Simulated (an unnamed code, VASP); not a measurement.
# KI: VASP beside the unnamed code

Contents of INCAR:

```
SYSTEM = KI
PREC = Accurate
ENCUT = 520
EDIFF = 1E-6
ISMEAR = 0
SIGMA = 0.05
LREAL = .False.
LASPH = .True.
NELM = 60
ALGO = Normal
ISIF = 2
LWAVE = .False.
LCHARG = .False.
GGA = PE
NBANDS = 15
```

KPOINTS

```
regular mesh
0
Gamma
  6 6 6
  0 0 0
```

POSCAR

```
KI
1.0
    4.2268287101      0.0000000000      0.0000000000
    0.0000000000      4.2268287101      0.0000000000
    0.0000000000      0.0000000000      4.2911966600
K I
1 1
Direct
    0.0000000000      0.0000000000      0.0000000000
    0.5000000000      0.5000000000      0.5000000000
```

Input for the unnamed code:

```yaml
crystal:
  lattice:
    - [4.2268287101, 0.0, 0.0]
    - [0.0, 4.2268287101, 0.0]
    - [0.0, 0.0, 4.29119666]
  atoms:
    - { symbol: K, position: [0.0, 0.0, 0.0] }
    - { symbol: I, position: [0.5, 0.5, 0.5] }
basis:
  ecutwfc: 420
kpoints:
  mp_grid: { grid: [6, 6, 6] }
hamiltonian:
  xc: pbe
scf:
  occupations: { method: gaussian, width: 0.05 }
output:
  forces: true
  stress: true
  eigenvalues: true
  write_density: true
  write_potential: true
  elf: true
  volumetric_format: npy
```

Change from the starting cell: strain -0.015 along x and y, +0.000 along z, atoms carried along.

Alike in both runs: task single point; functional PBE; k mesh 6 × 6 × 6; occupations gaussian, width 0.05 eV; no spin polarisation.

|  | VASP | unnamed code |
| --- | --- | --- |
| version | VASP 6.6.1 | unnamed code |
| potentials or method | VASP PAW PBE potentials, release 64 (K_sv, I) | scalar-relativistic, plane waves, PAW |
| plane-wave cutoff (eV) | 520 | 420 |
| valence electrons in the cell | 16 | 26 |

|  | VASP | unnamed code | unnamed code less VASP |
| --- | --- | --- | --- |
| gap on the k mesh at the Fermi level (eV) | 3.38 | 3.38 | +0.004 |
| least direct gap on the mesh (eV) | 3.75 | 3.75 | +0.003 |
| pressure (GPa) | 1.0 | 1.0 | -0.03 |
| traceless stress, the component that is largest in VASP (GPa) | -0.32 | -0.32 | -0.001 |

VASP's potentials hold 16 valence electrons a cell and the unnamed code's 26, so a difference there can come from the potentials and not from the codes.

Neither program's run includes spin-orbit coupling.

Cost of the runs:

- unnamed code: 4.7 s of wall time on 1 thread (processor not recorded), started by `dft run input.yaml --threads 1 --pin off --max-ram 1228MiB --backend cpu --events-out ev --progress --plain --runs-dir out`.

Each time is that of a single run on a shared host, so it is rough. A time includes anything else that the run computed. The unnamed code was a development build.
